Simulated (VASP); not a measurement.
Wanted: the native input for a VASP 6.6.1 run.

```yaml
Task: relaxation of the atoms
Functional: PBE
Potentials_or_basis: VASP PAW PBE potentials, release 64 (Al, O)
Cutoff: 520 eV
k_mesh: 9 × 3 × 1
Occupations: gaussian, width 0.1 eV
Spin: no spin polarisation
Dipole_correction: yes
Atoms_held_fixed_from_0: "[0, 1, 2, 3, 4, 5, 6, 7, 8]"
Further_INCAR_settings: ALGO = Normal; EDIFF = 1e-07; NELMDL = -8; IBRION = 2; EDIFFG = -0.025; NSW = 36
Atoms_held_along_some_axes_from_0: atom 9 along a and b
```

The structure of Al9O lies in POSCAR:

```
Al9O
1.0
    2.8535431553      0.0000000000      0.0000000000
   -1.4267715776      9.7014842380      0.0000000000
    0.0000000000      0.0000000000     20.2903703519
Al O
9 1
Selective dynamics
Direct
    0.5324432082      0.0648864163      0.1971378506  F F F
    0.6709612116      0.3419224231      0.2462112388  F F F
    0.2986648122      0.5973296244      0.2560259164  F F F
    0.9263684129      0.8527368258      0.2658405940  F F F
    0.0639544186      0.1277109169      0.3154271774  F F F
    0.1995835202      0.4042231294      0.3707799915  F F F
    0.8288001075      0.6596656514      0.3785021758  F F F
    0.4526153831      0.9110819252      0.3874246337  F F F
    0.5924854486      0.1814072004      0.4332286794  F F F
    0.8424854486      0.1814072004      0.5083072591  F F T
```

These files were run (other wordings do the same):

INCAR

```
  ALGO = Normal
  DIPOL = 0.5 0.5 0.336
  EDIFF = 1E-7
  EDIFFG = -0.025
  ENCUT = 520
  GGA = PE
  GGA_COMPAT = F
  IBRION = 2
  IDIPOL = 3
  ISIF = 2
  ISMEAR = 0
  LASPH = T
  LCHARG = F
  LDIPOL = T
  LREAL = F
  LWAVE = F
  NELM = 120
  NELMDL = -8
  NELMIN = 4
  NSW = 36
  PREC = Accurate
  SIGMA = 0.1
```

KPOINTS

```
k-points
0
Gamma
  9 3 1
```

Potentials or basis: VASP PAW PBE potentials, release 64 (Al, O).

Command:

```bash
$ cat potpaw_PBE.64/Al/POTCAR potpaw_PBE.64/O/POTCAR > POTCAR
$ mpirun -np 1 vasp_std > vasp.out
```

Results of the run:

```yaml
Energy_gained_by_relaxing: 3.3 meV/atom
Ionic_steps: 3
Band_gap_on_the_k_mesh: zero (an odd number of electrons rules out a gap without spin polarisation)
```

Run time: 18 min on 1 thread of AMD EPYC 9755 128-Core Processor (shared host), peak memory 0.71 GiB.
